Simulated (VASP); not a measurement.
Input of a VASP 6.6.1 run:

INCAR

```
SYSTEM = HfN
PREC = Accurate
ENCUT = 600
EDIFF = 1E-6
ISMEAR = 0
SIGMA = 0.1
LREAL = .FALSE.
LASPH = .TRUE.
NELM = 120
ALGO = Normal
ISIF = 2
LWAVE = .FALSE.
LCHARG = .TRUE.
GGA = PE
LELF = .TRUE.
LVHAR = .TRUE.
NBANDS = 14
GGA_COMPAT = .FALSE.
```

File KPOINTS:

```
regular mesh
0
G
  16 16 16
  0 0 0
```

The input POSCAR:

```
HfN
1.0
    0.0000000000      2.2738966260      2.2738966260
    2.2738966260      0.0000000000      2.2738966260
    2.2738966260      2.2738966260      0.0000000000
Hf N
1 1
Direct
    0.0000000000      0.0000000000      0.0000000000
    0.5000000000      0.5000000000      0.5000000000
```

Potentials or basis: VASP PAW PBE potentials, release 64 (Hf_pv, N).

Run with:

```console
$ cat potpaw_PBE.64/Hf_pv/POTCAR potpaw_PBE.64/N/POTCAR > POTCAR
$ mpirun -np 1 vasp_std > vasp.out
```

Problem. What does it give for the band gap on the k mesh?

Solution. Zero (an odd number of electrons rules out a gap without spin polarisation).

Problem. Estimate the pressure.

Solution. -2.5 GPa.

Caveat: spin-orbit coupling is left out, which moves the levels of the heavy elements; an odd number of electrons without spin polarisation forces a metal; a magnetic or distorted state may lie lower.

The PBE single point behind this (2 atoms in its input) took 80 s (wall time) on one MPI rank of Intel Xeon 8259CL. The host was shared with other jobs.
